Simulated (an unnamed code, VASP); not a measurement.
## Ag: VASP beside the unnamed code

INCAR

```
ALGO = Fast
EDIFF = 1E-6
ENCUT = 520
GGA = PS
ISIF = 2
ISMEAR = 0
LASPH = T
LCHARG = F
LREAL = F
LWAVE = F
NBANDS = 18
NELM = 80
PREC = Accurate
SIGMA = 0.15
```

The input KPOINTS:

```
k-points
0
Gamma
  24 24 14
```

File POSCAR:

```
Ag
1.0
    2.6376976549      0.0000000000      0.0000000000
   -1.3188488275      2.2843131767      0.0000000000
    0.0000000000      0.0000000000      4.6907149289
Ag
2
Direct
    0.3333333333      0.6666666667      0.2500000000
    0.6666666667      0.3333333333      0.7500000000
```

Input for the unnamed code:

```yaml
crystal:
  lattice:
    - [2.6376976549, 0.0, 0.0]
    - [-1.3188488275, 2.2843131767, 0.0]
    - [0.0, 0.0, 4.6907149289]
  atoms:
    - { symbol: Ag, position: [0.3333333333, 0.6666666667, 0.25] }
    - { symbol: Ag, position: [0.6666666667, 0.3333333333, 0.75] }
basis:
  ecutwfc: 420
kpoints:
  mp_grid: { grid: [24, 24, 14] }
hamiltonian:
  xc: pbesol
scf:
  occupations: { method: gaussian, width: 0.15 }
output:
  forces: true
  stress: true
  eigenvalues: true
```

Change from the starting cell: strain -0.080 along x and y, +0.000 along z, atoms carried along.

Alike in both runs: task single point; functional PBEsol; k mesh 24 × 24 × 14; occupations gaussian, width 0.15 eV; no spin polarisation.

|  | VASP | unnamed code |
| --- | --- | --- |
| version | VASP 6.6.1 | unnamed code |
| potentials or method | VASP PAW PBE potentials, release 64 (Ag) | scalar-relativistic, plane waves, PAW |
| plane-wave cutoff (eV) | 520 | 420 |
| valence electrons in the cell | 22 | 38 |

VASP gave:

* gap on the k mesh at the Fermi level (eV): none
* pressure (GPa): 32.6
* traceless stress, the component that is largest in VASP (GPa): -13.69

Question: What did the unnamed code give for the same quantities?

Answer: gap on the k mesh at the Fermi level (eV): none; pressure (GPa): 33.1; traceless stress, the component that is largest in VASP (GPa): -13.81.

VASP's potentials were made for PBE, not for PBEsol. A gap of «none» marks a metal or a gap that the smearing closes. Both programs put the cell under a high pressure, so it lies far from rest at this level. With one functional, cell and mesh, what is left measures potentials, basis and numerics. VASP's potentials hold 22 valence electrons a cell and the unnamed code's 38, so a difference there can come from the potentials and not from the codes.

Time and hardware:

- unnamed code: 6.1 s of wall time on 2 threads of an Arm Neoverse V1, started by `dft run input.yaml --threads 2 --pin off --max-ram 5120MiB --backend cpu --events-out ev --progress --plain --runs-dir out`.

Each run was timed once on a host shared with other jobs, which can slow it. A run may also have computed things that aren't shown. The unnamed code was a development build. These times show the scale of the cost.
